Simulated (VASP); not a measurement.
Zn, 1 atom in the cell. Symmetry: Fm-3m, No. 225, cubic system. The conventional cell has a = 7.726 Å, b = 7.726 Å, c = 7.726 Å, α = 90.00°, β = 90.00°, γ = 90.00°. This isn't the form of Zn at room conditions, which is hcp.

```yaml
Program: VASP 6.6.1
Task: single point
Functional: PBEsol
Potentials_or_basis: VASP PAW PBE potentials, release 64 (Zn)
Cutoff: 500 eV
k_mesh: 5 × 5 × 5
Occupations: methfessel-paxton, width 0.1 eV
Spin: no spin polarisation
Dipole_correction: no
Further_INCAR_settings: ALGO = Normal; EDIFF = 1e-06; NBANDS = 12
```

Potentials or basis: VASP PAW PBE potentials, release 64 (Zn).

Run with:

```sh
$ cat potpaw_PBE.64/Zn/POTCAR > POTCAR
$ mpirun -np 1 vasp_std > vasp.out
```

Hardware: 1 thread of AMD EPYC 7R43 64-Core Processor (Zen 3), with other jobs on the host.

Task: How long does it take, and how much memory?

Result: Wall time 8.9 s on 1 thread of AMD EPYC 7R43 64-Core Processor (Zen 3) (shared host), peak memory 0.19 GiB. Counts: scf iterations 9, k points 10.
